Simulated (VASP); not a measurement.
# Zr2O (P4/mmm) in VASP: single point with PBE

Aim: the single point of Zr2O with PBE.

All numbers are computed with VASP 6.6.1; they aren't measurements. Logs are shortened: lines on timing, memory, paths and dates and some standing lists are left out, and cuts for length are marked.

## 1. The cell of the first run

The structure is tetragonal, space group P4/mmm (No. 123). Conventional cell: a = 3.265 Å, b = 3.265 Å, c = 3.892 Å, α = 90.00°, β = 90.00°, γ = 90.00°. Within 3.1 Å of Zr (site symmetry mmm) lie 4 Zr at 2.31 Å and 4 O at 2.54 Å. Within 3.4 Å of O (site symmetry 4/mmm) lie 8 Zr at 2.54 Å and 4 O at 3.27 Å.

## 2. Single point, PBE

Contents of INCAR:

```
ALGO     = Normal         # electronic algorithm
EDIFF    = 1E-7           # SCF threshold, eV
ENCUT    = 520            # plane-wave cutoff, eV
GGA      = PE             # functional
ISIF     = 2              # what is computed and relaxed
ISMEAR   = 0              # smearing method
LASPH    = T              # aspherical terms in the spheres
LCHARG   = F              # write CHGCAR
LREAL    = F              # projectors in reciprocal space
LWAVE    = F              # write WAVECAR
NBANDS   = 22             # bands
NELM     = 100            # most SCF steps
PREC     = Accurate       # precision mode
SIGMA    = 0.1            # smearing width, eV
```

Contents of KPOINTS:

```
k-points
0
Gamma
  6 6 4
```

Contents of POSCAR:

```
Zr2O
1.0
    3.2654799500      0.0000000000      0.0000000000
    0.0000000000      3.2654799500      0.0000000000
    0.0000000000      0.0000000000      3.8922348700
Zr O
2 1
Direct
    0.5000000000      0.0000000000      0.0000000000
    0.0000000000      0.5000000000      0.0000000000
    0.0000000000      0.0000000000      0.5000000000
```

Potentials or basis: VASP PAW PBE potentials, release 64 (Zr_sv, O).

Started as:

```sh
$ cat potpaw_PBE.64/Zr_sv/POTCAR potpaw_PBE.64/O/POTCAR > POTCAR
$ mpirun -np 1 vasp_std > vasp.out
```

OUTCAR:

```text
EDIFF = 1E-7
   ENCUT = 520
   GGA = PE
   ISIF = 2
   ISMEAR = 0
   LASPH = T
   LREAL = F
   NELM = 100
   PREC = Accurate

 ion  position               nearest neighbor table
   1  0.500  0.000  0.000-   2 2.31   2 2.31   2 2.31   2 2.31   3 2.54   3 2.54   3 2.54   3 2.54

   2  0.000  0.500  0.000-   1 2.31   1 2.31   1 2.31   1 2.31   3 2.54   3 2.54   3 2.54   3 2.54

   3  0.000  0.000  0.500-   1 2.54   2 2.54   1 2.54   2 2.54   2 2.54   2 2.54   1 2.54   1 2.54

  LATTYP: Found a simple tetragonal cell.
 ALAT       =     3.2654799500
 C/A-ratio  =     1.1919334767

  Lattice vectors:

 A1 = (   3.2654799500,   0.0000000000,   0.0000000000)
 A2 = (   0.0000000000,   3.2654799500,   0.0000000000)
 A3 = (   0.0000000000,   0.0000000000,   3.8922348700)

Analysis of symmetry for initial positions (statically):
=====================================================================
 Subroutine PRICEL returns:
 Original cell was already a primitive cell.

 Routine SETGRP: Setting up the symmetry group for a
 simple tetragonal supercell.

 Subroutine GETGRP returns: Found 16 space group operations
 (whereof 16 operations were pure point group operations)
 out of a pool of 16 trial point group operations.

The static configuration has the point symmetry D_4h.

Analysis of symmetry for dynamics (positions and initial velocities):
=====================================================================
 Subroutine PRICEL returns:
 Original cell was already a primitive cell.

 Routine SETGRP: Setting up the symmetry group for a
 simple tetragonal supercell.

 Subroutine GETGRP returns: Found 16 space group operations
 (whereof 16 operations were pure point group operations)
 out of a pool of 16 trial point group operations.

The dynamic configuration has the point symmetry D_4h.

 Subroutine INISYM returns: Found 16 space group operations
 (whereof 16 operations are pure point group operations),
 and found     1 'primitive' translations

----------------------------------------------------------------------------------------

                                     Primitive cell

  volume of cell :      41.5043

  direct lattice vectors                    reciprocal lattice vectors
     3.265479950  0.000000000  0.000000000     0.306233698  0.000000000  0.000000000
[... 80 lines left out ...]
   ISTART =      0    job   : 0-new  1-cont  2-samecut
   ICHARG =      2    charge: 1-file 2-atom 10-const
   ISPIN  =      1    spin polarized calculation?
   LNONCOLLINEAR =      F non collinear calculations
   LSORBIT =      F    spin-orbit coupling
   LASPH  =      T    aspherical Exc in radial PAW
   ENCUT  =  520.0 eV  38.22 Ry    6.18 a.u.   6.07  6.07  7.24*2*pi/ulx,y,z
   NELM   =    100;   NELMIN=  2; NELMDL= -5     # of ELM steps
   EDIFF  = 0.1E-06   stopping-criterion for ELM
   LREAL  =      F    real-space projection
   EDIFFG = 0.1E-05   stopping-criterion for IOM
   NSW    =      0    number of steps for IOM
   IBRION =     -1    ionic relax: 0-MD 1-quasi-New 2-CG
   NFREE  =      0    steps in history (QN), initial steepest desc. (CG)
   ISIF   =      2    stress and relaxation
   ISYM   =      2    0-nonsym 1-usesym 2-fastsym
   POTIM  = 0.5000    time-step for ionic-motion
   TEBEG  =    0.0;   TEEND  =   0.0 temperature during run
   PSTRESS=    0.0 pullay stress
   NELECT =      30.0000    total number of electrons
   NUPDOWN=      -1.0000    fix difference up-down
   EMIN   =  10.00;   EMAX   =-10.00  energy-range for DOS
   EFERMI =   0.00;   METHOD = LEGACY
   ISMEAR =     0;   SIGMA  =   0.10  broadening in eV -4-tet -1-fermi 0-gaus
   EFERMI_NEDOS =   21; number of points for ismear=-14 and -15
   IALGO  =     38    algorithm
   IMIX   =      4    mixing-type and parameters
     AMIX     =   0.40;   BMIX     =  1.00
     AMIX_MAG =   1.60;   BMIX_MAG =  1.00
  volume/ion in A,a.u.               =      13.83        93.36
  Fermi-wavevector in a.u.,A,eV,Ry     =   1.469211  2.776407 29.369284  2.158581
  Thomas-Fermi vector in A             =   2.584616
   LORBIT       =      0    0 simple, 1 ext, 2 COOP (PROOUT), +10 PAW based schemes
   GGA     = PE    functional components
   LHFCALC =     F    Hartree Fock is set to
   AEXX    =    0.0000 exact exchange contribution
   IVDW    =     0    specifies the selected vdW correction
   LEPSILON=     F    determine dielectric tensor
   LRPA    =     F    only Hartree local field effects (RPA)
 non-spin polarized calculation
 Gauss-broadening in eV      SIGMA  =   0.10
  energy-cutoff  :      520.00
  volume of cell :       41.50
 maximum number of plane-waves:      1136
   NGX = 13   NGY = 13   NGZ = 15

 number of electron      29.9999996 magnetization

 Free energy of the ion-electron system (eV)
  ---------------------------------------------------
  ext. energy  EPLUGINS =         0.00000000
  ---------------------------------------------------
  free energy    TOTEN  =       -18.67510223 eV

  energy without entropy =      -18.65617673  energy(sigma->0) =      -18.66563948

 E-fermi :  11.6116     XC(G=0): -12.0638

 val. band max:       11.5797919299   @ k =   0.1667   0.1667   0.5000
 cond. band min:      11.6322314558   @ k =   0.5000   0.0000   0.5000
 fundamental gap:      0.0524395258
 Fermi energy:        11.6116461856

 k-point     1 :       0.0000    0.0000    0.0000
  band No.  band energies     occupation
      1     -38.1466      2.00000
      2     -35.5804      2.00000
      3     -17.5671      2.00000
      4     -17.5671      2.00000
      5     -15.9514      2.00000
      6     -13.9977      2.00000
[... 589 lines left out ...]
     21      15.4242      0.00000
     22      15.8978      0.00000

 [... further k-points ...]
[... 5 lines left out ...]
  --------------------------------------------------------------------------------------
  -------------------------------------------------------------------------------------
  Total       25.6494886     25.6494886     -6.7290254      0.0000000      0.0000000      0.0000000
  in kB      990.1390994    990.1390994   -259.7584413      0.0000000      0.0000000      0.0000000
  external PRESSURE =     573.5065858 kB  Pullay stress =       0.0000000 kB

 VOLUME and BASIS-vectors are now :
 -----------------------------------------------------------------------------
  energy-cutoff  :      520.00
  volume of cell :       41.50
      direct lattice vectors                 reciprocal lattice vectors
     3.265479950  0.000000000  0.000000000     0.306233698  0.000000000  0.000000000
     0.000000000  3.265479950  0.000000000     0.000000000  0.306233698  0.000000000
     0.000000000  0.000000000  3.892234870     0.000000000  0.000000000  0.256921803

 POSITION                                       TOTAL-FORCE (eV/Angst)
 -----------------------------------------------------------------------------------
      1.63274      0.00000      0.00000         0.000000      0.000000      0.000000
      0.00000      1.63274      0.00000         0.000000      0.000000      0.000000
      0.00000      0.00000      1.94612         0.000000      0.000000      0.000000
 -----------------------------------------------------------------------------------
    total drift:                                0.000000      0.000000     -0.000000

  FREE ENERGIE OF THE ION-ELECTRON SYSTEM (eV)
  ---------------------------------------------------
  free  energy   TOTEN  =       -18.6751022335 eV

  energy  without entropy=      -18.6561767332  energy(sigma->0) =      -18.66563948
```

OSZICAR:

```text
N       E                     dE             d eps       ncg     rms          rms(c)
DAV:   1     0.296286493299E+03    0.29629E+03   -0.16868E+04  1320   0.141E+03
DAV:   2    -0.680653831619E-01   -0.29635E+03   -0.28498E+03  1512   0.417E+02
DAV:   3    -0.194117328416E+02   -0.19344E+02   -0.18614E+02  2370   0.860E+01
DAV:   4    -0.199899645084E+02   -0.57823E+00   -0.57129E+00  1606   0.128E+01
DAV:   5    -0.200020855314E+02   -0.12121E-01   -0.12117E-01  1846   0.169E+00    0.384E+01
DAV:   6    -0.189654700324E+02    0.10366E+01   -0.41156E+00  1434   0.115E+01    0.214E+01
DAV:   7    -0.188387915684E+02    0.12668E+00   -0.23548E+00  1506   0.900E+00    0.875E+00
DAV:   8    -0.186736699969E+02    0.16512E+00   -0.61386E-01  1562   0.463E+00    0.592E-01
DAV:   9    -0.186751915268E+02   -0.15215E-02   -0.45002E-02  1652   0.136E+00    0.505E-01
DAV:  10    -0.186751493516E+02    0.42175E-04   -0.56409E-03  1558   0.511E-01    0.120E-01
DAV:  11    -0.186750951996E+02    0.54152E-04   -0.41399E-04  1672   0.132E-01    0.226E-02
DAV:  12    -0.186751022998E+02   -0.71002E-05   -0.41635E-05  1556   0.478E-02    0.123E-02
DAV:  13    -0.186751026556E+02   -0.35579E-06   -0.29300E-06  1678   0.118E-02    0.641E-03
DAV:  14    -0.186751020417E+02    0.61390E-06   -0.19346E-06  1548   0.998E-03    0.253E-03
DAV:  15    -0.186751022009E+02   -0.15919E-06   -0.12694E-07  1074   0.275E-03    0.483E-04
DAV:  16    -0.186751022335E+02   -0.32562E-07   -0.10641E-08   792   0.799E-04
   1 F= -.18675102E+02 E0= -.18665639E+02  d E =-.189255E-01
```

Wall time 9.5 s (1 thread of Intel Xeon 6975P-C (Granite Rapids), shared host); peak memory 0.16 GiB.

Results:

| Property | Result |
| --- | --- |
| Free energy | -18.6751 eV |
| Pressure | 57.4 GPa |
| Band gap on the k mesh | zero (band 15 reaches 12.33 eV, above the bottom of band 16 at 10.53 eV) |

Levels at points of the mesh, in eV from the Fermi level:
```tsv
k point	band 13	band 14	band 15	band 16	band 17	band 18
(0.00, 0.00, 0.00)	-4.23	-3.97	-2.83	-0.76	-0.76	-0.70
(0.50, 0.00, 0.00)	-0.79	-0.44	0.13	1.83	1.84	2.24
(0.50, 0.50, 0.00)	-3.25	-1.13	-1.13	2.35	2.46	3.83
(0.00, 0.00, 0.50)	-4.85	-3.94	-2.19	1.11	1.11	1.80
(0.50, 0.00, 0.50)	-0.40	0.02	0.71	1.53	1.56	2.88
(0.50, 0.50, 0.50)	-4.51	-1.59	-1.08	-1.08	4.01	4.01
```

Caveat: the k points lie up to 0.40 Å⁻¹ apart.
